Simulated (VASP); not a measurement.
A run of VASP 6.6.1:

File INCAR:

```
ALGO = Normal
EDIFF = 1E-6
ENCUT = 1340
GGA = PE
GGA_COMPAT = F
ISIF = 2
ISMEAR = -1
LASPH = T
LCHARG = F
LREAL = F
LWAVE = F
NBANDS = 16
NELM = 120
PREC = Accurate
SIGMA = 0.02
```

KPOINTS

```
k-points
0
Gamma
  10 10 10
```

POSCAR

```
ZnO
1.0
   -0.0331801297      2.1337703963      2.1337703963
    2.1337703963     -0.0331801297      2.1337703963
    2.1005902667      2.1005902667      0.0000000000
Zn O
1 1
Direct
    0.0000000000      0.0000000000      0.0000000000
    0.5000000000      0.5000000000      0.5000000000
```

Potentials or basis: VASP PAW PBE potentials, release 64 (Zn, O_h).

Launch:

```sh
$ cat potpaw_PBE.64/Zn/POTCAR potpaw_PBE.64/O_h/POTCAR > POTCAR
$ mpirun -np 1 vasp_std > vasp.out
```

Hardware: 1 thread of Intel(R) Xeon(R) Platinum 8488C (Sapphire Rapids), with other jobs on the host.

Estimate the wall time of this run.

Run time: 2.3 min on 1 thread of Intel(R) Xeon(R) Platinum 8488C (Sapphire Rapids), with other jobs on the host, peak memory 0.36 GiB. Counts: scf iterations 12, k points 171.
